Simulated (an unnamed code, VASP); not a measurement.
# One calculation of CuSi16, two programs

```xyz
17
Lattice="0.0000 5.4300 5.4300 5.4300 0.0000 5.4300 5.4300 5.4300 0.0000" Properties=species:S:1:pos:R:3 pbc="T T T"
Si   -0.0787   -0.0761    0.0694
Si    1.2966    1.2991    1.3749
Si    2.5650    2.5673   -0.1508
Si    3.9228    3.9255    1.2069
Si    2.7136    0.0249    2.7368
Si    4.0346    1.3894    4.1012
Si    5.3512    2.7876    2.6353
Si    6.7266    4.0927    4.0107
Si    0.0224    2.7162    2.7366
Si    1.3868    4.0373    4.1010
Si    2.7852    5.3539    2.6354
Si    4.0906    6.7291    4.0108
Si    2.7883    2.7910    5.5023
Si    4.1386    4.1412    6.8527
Si    5.4526    5.4549    5.4276
Si    6.8171    6.8195    6.7487
Cu    6.4032    6.4056    9.1174
```

Alike in both runs: functional PBE; k mesh 2 × 2 × 2; occupations fermi-dirac, width 0.05 eV; collinear spin.

The unnamed code relaxed the structure, and its values are those at the end. VASP's run is a single point on that final structure, the one shown.

|  | VASP | unnamed code |
| --- | --- | --- |
| version | VASP 6.6.1 | unnamed code |
| potentials or method | VASP PAW PBE potentials, release 64 (Si, Cu) | scalar-relativistic, plane waves, PAW |
| plane-wave cutoff (eV) | 520 | 420 |
| valence electrons in the cell | 75 | 83 |

VASP gave:

```
rms of the force components (eV/Å) : 0.005
net moment per atom (μB)           : 0.00
```

Problem. Which values does the unnamed code return?

Solution. rms of the force components (eV/Å): 0.002; net moment per atom (μB): 0.00.

VASP's potentials hold 75 valence electrons a cell and the unnamed code's 83, so a difference there can come from the potentials and not from the codes. The unnamed code's warnings: seeded moment not kept.

The k mesh is coarse, so the values compare programs but aren't converged.

Cost of the runs:

|  | unnamed code | VASP |
| --- | --- | --- |
| wall time | 64 s | not given |
| run on | 2 threads | 1 core |
| processor | Arm Neoverse V2 | virtual AMD Turin |
| launch command | `dft run input.yaml --threads 2 --pin off --max-ram 5120MiB --backend cpu --events-out ev --progress --plain --runs-dir out` | `mpirun -np 1 vasp_std > vasp.out` |

Each run was timed once on a host shared with other jobs, which can slow it. The unnamed code's time covers its whole relaxation, of 7 steps. The unnamed code was a development build. These times show the scale of the cost.
